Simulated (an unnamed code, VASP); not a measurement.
## Ta4O: VASP beside the unnamed code

```
CELL_PARAMETERS angstrom
3.25471 0.00000 0.00000
0.00000 3.25471 0.00000
0.00000 0.00000 7.39539
ATOMIC_POSITIONS crystal
Ta 0.00000 0.00000 0.50000
Ta 0.50000 0.50000 0.78291
Ta 0.50000 0.50000 0.21709
Ta 0.00000 0.00000 0.00000
O 0.50000 0.50000 0.50000
```

Alike in both runs: functional PBE; k mesh 12 × 12 × 6; occupations gaussian, width 0.1 eV; no spin polarisation.

The unnamed code relaxed the structure, and its values are those at the end. VASP's run is a single point on that final structure, the one shown.

```csv
,VASP,unnamed code
version,VASP 6.6.1,unnamed code
potentials or method,"VASP PAW PBE potentials, release 64 (Ta_pv, O)","scalar-relativistic, plane waves, PAW"
plane-wave cutoff (eV),520,420
valence electrons in the cell,50,58
```

```csv
,VASP,unnamed code,unnamed code less VASP
gap on the k mesh at the Fermi level (eV),none,none,-
pressure (GPa),0.2,0.0,-0.25
rms of the force components (eV/Å),0.013,0.000,-0.0128
```

A gap of «none» marks a metal or a gap that the smearing closes. The functional is the same, so the differences come from potentials, cutoffs and numerics. VASP's potentials hold 50 valence electrons a cell and the unnamed code's 58, so a difference there can come from the potentials and not from the codes.

Neither program's run includes spin-orbit coupling.

Time and hardware:

|  | VASP | unnamed code |
| --- | --- | --- |
| wall time | not given | 87 s |
| run on | 1 core | 1 thread |
| processor | Intel Xeon 6975P-C (Granite Rapids) | Arm Neoverse V2 |
| launch command | `mpirun -np 1 vasp_std > vasp.out` | `dft run input.yaml --threads 1 --pin off --max-ram 2560MiB --backend cpu --events-out ev --progress --plain --runs-dir out` |

Each time is that of a single run on a host shared with other jobs, which can slow it. The unnamed code's time covers its whole relaxation, of 6 steps. The unnamed code was a development build. These times show the scale of the cost.
